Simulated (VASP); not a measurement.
# Ir (Fd-3m) in VASP: relaxation of cell and atoms with PBE

Aim: the relaxation of cell and atoms of Ir with PBE.

Everything below comes from runs of VASP 6.6.1. Logs are shortened: lines on timing, memory, paths and dates and some standing lists are left out, and cuts for length are marked.

### Step 1. The cell of the first run

The structure is cubic, space group Fd-3m (No. 227). Conventional cell: a = 5.572 Å, b = 5.572 Å, c = 5.572 Å, α = 90.00°, β = 90.00°, γ = 90.00°. Ir (site symmetry -43m) has 4 Ir at 2.41 Å within 3.2 Å.

This isn't the form of Ir at room conditions, which is fcc.

### Step 2. Relaxation of cell and atoms, PBE

File INCAR:

```
ALGO = Normal
EDIFF = 1E-7
EDIFFG = -0.01
ENCUT = 600
GGA = PE
IBRION = 2
ISIF = 3
ISMEAR = 0
LASPH = T
LCHARG = F
LREAL = F
LWAVE = F
NELM = 80
NSW = 80
PREC = Accurate
SIGMA = 0.1
```

File KPOINTS:

```
k-points
0
Gamma
  14 14 14
```

File POSCAR:

```
Ir
1.0
    0.0000000000      2.7859289641      2.7859289641
    2.7859289641      0.0000000000      2.7859289641
    2.7859289641      2.7859289641      0.0000000000
Ir
2
Direct
    0.0000000000      0.0000000000      0.0000000000
    0.2500000000      0.2500000000      0.2500000000
```

Potentials or basis: VASP PAW PBE potentials, release 64 (Ir).

Launch:

```
$ cat potpaw_PBE.64/Ir/POTCAR > POTCAR
$ mpirun -np 1 vasp_std > vasp.out
```

OUTCAR:

```text
EDIFF = 1E-7
   EDIFFG = -0.01
   ENCUT = 600
   GGA = PE
   IBRION = 2
   ISIF = 3
   ISMEAR = 0
   LASPH = T
   LREAL = F
   NELM = 80
   NSW = 80
   PREC = Accurate

 ion  position               nearest neighbor table
   1  0.000  0.000  0.000-   2 2.41   2 2.41   2 2.41   2 2.41
   2  0.250  0.250  0.250-   1 2.41   1 2.41   1 2.41   1 2.41

  LATTYP: Found a face centered cubic cell.
 ALAT       =     5.5718579282

  Lattice vectors:

 A1 = (   0.0000000000,   2.7859289641,   2.7859289641)
 A2 = (   2.7859289641,   0.0000000000,   2.7859289641)
 A3 = (   2.7859289641,   2.7859289641,   0.0000000000)

Analysis of symmetry for initial positions (statically):
=====================================================================
 Subroutine PRICEL returns:
 Original cell was already a primitive cell.

 Routine SETGRP: Setting up the symmetry group for a
 face centered cubic supercell.

 Subroutine GETGRP returns: Found 48 space group operations
 (whereof 24 operations were pure point group operations)
 out of a pool of 48 trial point group operations.

The static configuration has the point symmetry T_d .
 The point group associated with its full space group is O_h .

Analysis of symmetry for dynamics (positions and initial velocities):
=====================================================================
 Subroutine PRICEL returns:
 Original cell was already a primitive cell.

 Routine SETGRP: Setting up the symmetry group for a
 face centered cubic supercell.

 Subroutine GETGRP returns: Found 48 space group operations
 (whereof 24 operations were pure point group operations)
 out of a pool of 48 trial point group operations.

The dynamic configuration has the point symmetry T_d .
 The point group associated with its full space group is O_h .

 Subroutine INISYM returns: Found 48 space group operations
 (whereof 24 operations are pure point group operations),
 and found     1 'primitive' translations

----------------------------------------------------------------------------------------

                                     Primitive cell

  volume of cell :      43.2454

  direct lattice vectors                    reciprocal lattice vectors
     0.000000000  2.785928964  2.785928964    -0.179473349  0.179473349  0.179473349
     2.785928964  0.000000000  2.785928964     0.179473349 -0.179473349  0.179473349
     2.785928964  2.785928964  0.000000000     0.179473349  0.179473349 -0.179473349

  length of vectors
     3.939898525  3.939898525  3.939898525     0.310856958  0.310856958  0.310856958

  position of ions in fractional coordinates (direct lattice)
     0.000000000  0.000000000  0.000000000
     0.250000000  0.250000000  0.250000000

  ion indices of the primitive-cell ions
   primitive index   ion index
                 1           1
                 2           2

----------------------------------------------------------------------------------------

 KPOINTS: k-points

Automatic generation of k-mesh.
 Grid dimensions read from file:
 generate k-points for:   14   14   14

 Generating k-lattice:

  Cartesian coordinates                     Fractional coordinates (reciprocal lattice)
    -0.012819525  0.012819525  0.012819525     0.071428571  0.000000000  0.000000000
     0.012819525 -0.012819525  0.012819525     0.000000000  0.071428571  0.000000000
     0.012819525  0.012819525 -0.012819525     0.000000000  0.000000000  0.071428571

  Length of vectors
     0.022204068  0.022204068  0.022204068

  Shift w.r.t. Gamma in fractional coordinates (k-lattice)
     0.000000000  0.000000000  0.000000000

 Subroutine IBZKPT returns following result:
 ===========================================

 Found    104 irreducible k-points:

 Following reciprocal coordinates:
            Coordinates               Weight
  0.000000  0.000000  0.000000      1.000000
  0.071429  0.000000  0.000000      8.000000
  0.142857  0.000000  0.000000      8.000000
  0.214286  0.000000  0.000000      8.000000
  0.285714  0.000000  0.000000      8.000000
  0.357143  0.000000  0.000000      8.000000
[... 16 lines left out ...]
  0.214286  0.142857  0.000000     24.000000
  0.285714  0.142857  0.000000     24.000000
 [... further k-points ...]
   k-points           NKPTS =    104   k-points in BZ     NKDIM =    104   number of bands    NBANDS=     13
   number of dos      NEDOS =    301   number of ions     NIONS =      2
   total plane-waves  NPLWV =  32768
   dimension x,y,z NGX =    32 NGY =   32 NGZ =   32
   dimension x,y,z NGXF=    64 NGYF=   64 NGZF=   64
   ions per type =               2
   NGX,Y,Z   is equivalent  to a cutoff of  13.50, 13.50, 13.50 a.u.
   NGXF,Y,Z  is equivalent  to a cutoff of  27.01, 27.01, 27.01 a.u.
 SYSTEM =  unknown system
   PREC   = accura    normal or accurate (medium, high low for compatibility)
   ISTART =      0    job   : 0-new  1-cont  2-samecut
   ICHARG =      2    charge: 1-file 2-atom 10-const
   ISPIN  =      1    spin polarized calculation?
   LNONCOLLINEAR =      F non collinear calculations
   LSORBIT =      F    spin-orbit coupling
   LASPH  =      T    aspherical Exc in radial PAW
   ENCUT  =  600.0 eV  44.10 Ry    6.64 a.u.   7.87  7.87  7.87*2*pi/ulx,y,z
   NELM   =     80;   NELMIN=  2; NELMDL= -5     # of ELM steps
   EDIFF  = 0.1E-06   stopping-criterion for ELM
   LREAL  =      F    real-space projection
   EDIFFG = -.1E-01   stopping-criterion for IOM
   NSW    =     80    number of steps for IOM
   IBRION =      2    ionic relax: 0-MD 1-quasi-New 2-CG
   NFREE  =      1    steps in history (QN), initial steepest desc. (CG)
   ISIF   =      3    stress and relaxation
   ISYM   =      2    0-nonsym 1-usesym 2-fastsym
   POTIM  = 0.5000    time-step for ionic-motion
   TEBEG  =    0.0;   TEEND  =   0.0 temperature during run
   PSTRESS=    0.0 pullay stress
   NELECT =      18.0000    total number of electrons
   NUPDOWN=      -1.0000    fix difference up-down
   EMIN   =  10.00;   EMAX   =-10.00  energy-range for DOS
   EFERMI =   0.00;   METHOD = LEGACY
   ISMEAR =     0;   SIGMA  =   0.10  broadening in eV -4-tet -1-fermi 0-gaus
   EFERMI_NEDOS =   21; number of points for ismear=-14 and -15
   IALGO  =     38    algorithm
   IMIX   =      4    mixing-type and parameters
     AMIX     =   0.40;   BMIX     =  1.00
     AMIX_MAG =   1.60;   BMIX_MAG =  1.00
  volume/ion in A,a.u.               =      21.62       145.92
  Fermi-wavevector in a.u.,A,eV,Ry     =   1.222322  2.309854 20.328071  1.494071
  Thomas-Fermi vector in A             =   2.357473
   LORBIT       =      0    0 simple, 1 ext, 2 COOP (PROOUT), +10 PAW based schemes
   GGA     = PE    functional components
   LHFCALC =     F    Hartree Fock is set to
   AEXX    =    0.0000 exact exchange contribution
   IVDW    =     0    specifies the selected vdW correction
   LEPSILON=     F    determine dielectric tensor
   LRPA    =     F    only Hartree local field effects (RPA)
 conjugate gradient relaxation of ions
 non-spin polarized calculation
 Gauss-broadening in eV      SIGMA  =   0.10
  energy-cutoff  :      600.00
  volume of cell :       43.25
 maximum number of plane-waves:      1464
   NGX = 15   NGY = 15   NGZ = 15

--------------------------------------- Ionic step        1  -------------------------------------------

 number of electron      18.0000001 magnetization

 Free energy of the ion-electron system (eV)
  ---------------------------------------------------
  ext. energy  EPLUGINS =         0.00000000
  ---------------------------------------------------
  free energy    TOTEN  =       -15.70871657 eV

  energy without entropy =      -15.69642399  energy(sigma->0) =      -15.70257028

------------------------ aborting loop because EDIFF is reached ----------------------------------------

  FORCE on cell =-STRESS in cart. coord.  units (eV):
  Direction    XX          YY          ZZ          XY          YZ          ZX
  --------------------------------------------------------------------------------------
  -------------------------------------------------------------------------------------
  Total       -0.2141273     -0.2141273     -0.2141273      0.0000000      0.0000000      0.0000000
  in kB       -7.9330927     -7.9330927     -7.9330927      0.0000000      0.0000000      0.0000000
  external PRESSURE =      -7.9330927 kB  Pullay stress =       0.0000000 kB

 VOLUME and BASIS-vectors are now :
 -----------------------------------------------------------------------------
  energy-cutoff  :      600.00
  volume of cell :       43.25
      direct lattice vectors                 reciprocal lattice vectors
     0.000000000  2.785928964  2.785928964    -0.179473349  0.179473349  0.179473349
     2.785928964  0.000000000  2.785928964     0.179473349 -0.179473349  0.179473349
     2.785928964  2.785928964  0.000000000     0.179473349  0.179473349 -0.179473349
[... 37 lines left out ...]
 POSITION                                       TOTAL-FORCE (eV/Angst)
 -----------------------------------------------------------------------------------
      0.00000      0.00000      0.00000         0.000000      0.000000      0.000000
      1.38577      1.38577      1.38577        -0.000000     -0.000000     -0.000000
 -----------------------------------------------------------------------------------
    total drift:                               -0.000000      0.000000      0.000000

  FREE ENERGIE OF THE ION-ELECTRON SYSTEM (eV)
  ---------------------------------------------------
  free  energy   TOTEN  =       -15.7061595087 eV

  energy  without entropy=      -15.6945874466  energy(sigma->0) =      -15.70037348

--------------------------------------- Ionic step        3  -------------------------------------------

 number of electron      18.0000000 magnetization

 Free energy of the ion-electron system (eV)
  ---------------------------------------------------
  ext. energy  EPLUGINS =         0.00000000
  ---------------------------------------------------
  free energy    TOTEN  =       -15.70919611 eV

  energy without entropy =      -15.69710847  energy(sigma->0) =      -15.70315229

 E-fermi :   5.2051     XC(G=0): -11.1755

 val. band max:        5.1982042778   @ k =   0.2143   0.2143   0.0000
 cond. band min:       5.2146153046   @ k =   0.5000   0.3571   0.0714
 fundamental gap:      0.0164110269
 Fermi energy:         5.2050615823

 k-point     1 :       0.0000    0.0000    0.0000
  band No.  band energies     occupation
      1      -2.7736      2.00000
      2       0.1603      2.00000
      3       0.1603      2.00000
      4       0.5482      2.00000
      5       0.5482      2.00000
      6       0.5482      2.00000
      7       3.4610      2.00000
      8       3.4610      2.00000
      9       3.4610      2.00000
     10       5.9825      0.00000
     11       5.9825      0.00000
     12      16.0709      0.00000
     13      16.1564      0.00000

 k-point     2 :       0.0714    0.0000    0.0000
  band No.  band energies     occupation
      1      -2.6852      2.00000
      2       0.0879      2.00000
      3       0.0879      2.00000
      4       0.5379      2.00000
      5       0.6539      2.00000
      6       0.6539      2.00000
      7       3.3879      2.00000
      8       3.4480      2.00000
      9       3.4480      2.00000
     10       5.9779      0.00000
     11       5.9779      0.00000
[... 339 lines left out ...]
 k-point    24 :       0.2857    0.1429    0.0000
  band No.  band energies     occupation
      1      -1.5758      2.00000
      2      -0.4536      2.00000
      3       0.3770      2.00000
      4       0.4270      2.00000
      5       0.7463      2.00000
      6       1.4272      2.00000
      7       2.2220      2.00000
      8       3.7631      2.00000
      9       3.9715      2.00000
     10       5.2859      0.25276
     11       6.2258      0.00000
     12      11.2726      0.00000
     13      13.4527      0.00000

 [... further k-points ...]

------------------------ aborting loop because EDIFF is reached ----------------------------------------

  FORCE on cell =-STRESS in cart. coord.  units (eV):
  Direction    XX          YY          ZZ          XY          YZ          ZX
  --------------------------------------------------------------------------------------
  -------------------------------------------------------------------------------------
  Total        0.0021477      0.0021477      0.0021477      0.0000000      0.0000000     -0.0000000
  in kB        0.0799232      0.0799232      0.0799232      0.0000000      0.0000000     -0.0000000
  external PRESSURE =       0.0799232 kB  Pullay stress =       0.0000000 kB

 VOLUME and BASIS-vectors are now :
 -----------------------------------------------------------------------------
  energy-cutoff  :      600.00
  volume of cell :       43.05
      direct lattice vectors                 reciprocal lattice vectors
     0.000000000  2.781807364  2.781807364    -0.179739261  0.179739261  0.179739261
     2.781807364  0.000000000  2.781807364     0.179739261 -0.179739261  0.179739261
     2.781807364  2.781807364  0.000000000     0.179739261  0.179739261 -0.179739261

 POSITION                                       TOTAL-FORCE (eV/Angst)
 -----------------------------------------------------------------------------------
      0.00000      0.00000      0.00000        -0.000000      0.000000      0.000000
      1.39090      1.39090      1.39090         0.000000     -0.000000     -0.000000
 -----------------------------------------------------------------------------------
    total drift:                               -0.000000      0.000000      0.000000

  FREE ENERGIE OF THE ION-ELECTRON SYSTEM (eV)
  ---------------------------------------------------
  free  energy   TOTEN  =       -15.7091961086 eV

  energy  without entropy=      -15.6971084738  energy(sigma->0) =      -15.70315229

 reached required accuracy - stopping structural energy minimisation
```

Wall time 94 s (1 thread of Oxide Virtual Turin-like, shared host); peak memory 0.19 GiB.

What came out:

```
Free energy                           : -15.7092 eV
Relaxed volume                        : 21.53 Å³/atom
Relaxed cell                          : a = 3.934 Å, b = 3.934 Å, c = 3.934 Å, α = 60.00°, β = 60.00°, γ = 60.00°
Space group after relaxing (to 0.1 Å) : Fd-3m (No. 227)
Energy gained by relaxing             : 0.2 meV/atom
Ionic steps                           : 3
Pressure after relaxing               : 0.0 GPa
Band gap on the k mesh                : zero (bands 9 and 10 overlap by 1.55 eV)
```

The path:
```tsv
step	energy change (eV)	largest force (eV/Å)	pressure (GPa)	volume (Å³)
1	0.0000	0.0000	-0.79	43.25
2	0.0026	0.0000	2.08	42.58
3	-0.0005	0.0000	0.01	43.05
```

Final structure:
```
CELL_PARAMETERS angstrom
0.00000 2.78181 2.78181
2.78181 0.00000 2.78181
2.78181 2.78181 0.00000
ATOMIC_POSITIONS crystal
Ir 0.00000 0.00000 0.00000
Ir 0.25000 0.25000 0.25000
```

Caveat: spin-orbit coupling is left out, which moves the levels of the heavy elements.
